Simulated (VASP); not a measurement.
A run of VASP 6.6.1:

The input INCAR:

```
SYSTEM = Bi
ALGO = Normal
EDIFF = 1E-7
EDIFFG = -0.01
ENCUT = 500
GGA = PE
GGA_COMPAT = .FALSE.
IBRION = 2
ISIF = 3
ISMEAR = 0
LASPH = .TRUE.
LCHARG = .FALSE.
LREAL = .FALSE.
LWAVE = .FALSE.
NELM = 120
NELMIN = 4
NSW = 100
PREC = Accurate
SIGMA = 0.1
```

File KPOINTS:

```
k-points
0
G
  12 12 16
  0 0 0
```

Contents of POSCAR:

```
Bi
1.0
    5.4628588670      0.0000000000      0.0000000000
   -2.7314294335      4.7309745561      0.0000000000
    0.0000000000      0.0000000000      3.3692548082
Bi
2
Direct
    0.3333333333      0.6666666667      0.5000000000
    0.6666666667      0.3333333333      0.5000000000
```

Potentials or basis: VASP PAW PBE potentials, release 64 (Bi_d).

Run with:

```sh
$ cat potpaw_PBE.64/Bi_d/POTCAR > POTCAR
$ mpirun -np 1 vasp_std > vasp.out
```

Hardware: 1 thread of Oxide Virtual Turin-like Processor (shared host).

Task: Estimate the wall time of this run.

Result: Wall time 5.8 min on 1 thread of Oxide Virtual Turin-like Processor (shared host), peak memory 0.32 GiB. Counts: scf iterations 19, k points 171, ion steps 2.
